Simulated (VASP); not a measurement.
Wanted: the native input for a VASP 6.6.1 run.

| Quantity | Value |
| --- | --- |
| Task | electric field gradients |
| Functional | PBE |
| Potentials or basis | VASP PAW PBE potentials, release 64 (Co, O) |
| Cutoff | 520 eV |
| k mesh | 13 × 13 × 13 |
| Occupations | fermi-dirac, width 0.08 eV |
| Spin | collinear spin, ferromagnetic start |
| Starting moments | [2.0, 0.0] μB |
| Dipole correction | no |
| Further INCAR settings | ALGO = Normal; EDIFF = 1e-08; NBANDS = 18 |

The structure of CoO (rocksalt type) lies in POSCAR:

```
CoO
1.0
    0.0000000000      2.1237773250      2.1237773250
    2.1237773250      0.0000000000      2.1237773250
    2.1237773250      2.1237773250      0.0000000000
Co O
1 1
Direct
    0.0000000000      0.0000000000      0.0000000000
    0.5000000000      0.5000000000      0.5000000000
```

One way to write it, as run:

INCAR

```
SYSTEM = CoO
  PREC = Accurate
  ENCUT = 520
  EDIFF = 1E-8
  ISMEAR = -1
  SIGMA = 0.08
  LREAL = .FALSE.
  LASPH = .TRUE.
  NELM = 150
  ALGO = Normal
  ISIF = 2
  LWAVE = .FALSE.
  LCHARG = .FALSE.
  ISPIN = 2
  MAGMOM = 2 0
  LORBIT = 11
  LMAXMIX = 4
  GGA = PE
  LEFG = .TRUE.
  NBANDS = 18
```

KPOINTS

```
regular mesh
0
G
  13 13 13
  0 0 0
```

Potentials or basis: VASP PAW PBE potentials, release 64 (Co, O).

Launch:

```bash
$ cat potpaw_PBE.64/Co/POTCAR potpaw_PBE.64/O/POTCAR > POTCAR
$ mpirun -np 1 vasp_std > vasp.out
```

It gave:

```yaml
Pressure: -0.6 GPa
Net_moment: 2.84 μB per cell
Site_moments: Co +2.51; O +0.28 μB
Valence_electrons_inside_the_program's_atomic_spheres: Co 7.81; O 4.98
```

Caveat: without QUAD_EFG the Cq values of the log hold for a quadrupole moment of 1 mb, not for the nuclei; a cell with one magnetic atom can't hold antiferromagnetic order, which such compounds often take.

It took 40 s on 1 thread of Intel(R) Xeon(R) 6975P-C (Granite Rapids) (shared host), peak memory 0.17 GiB.
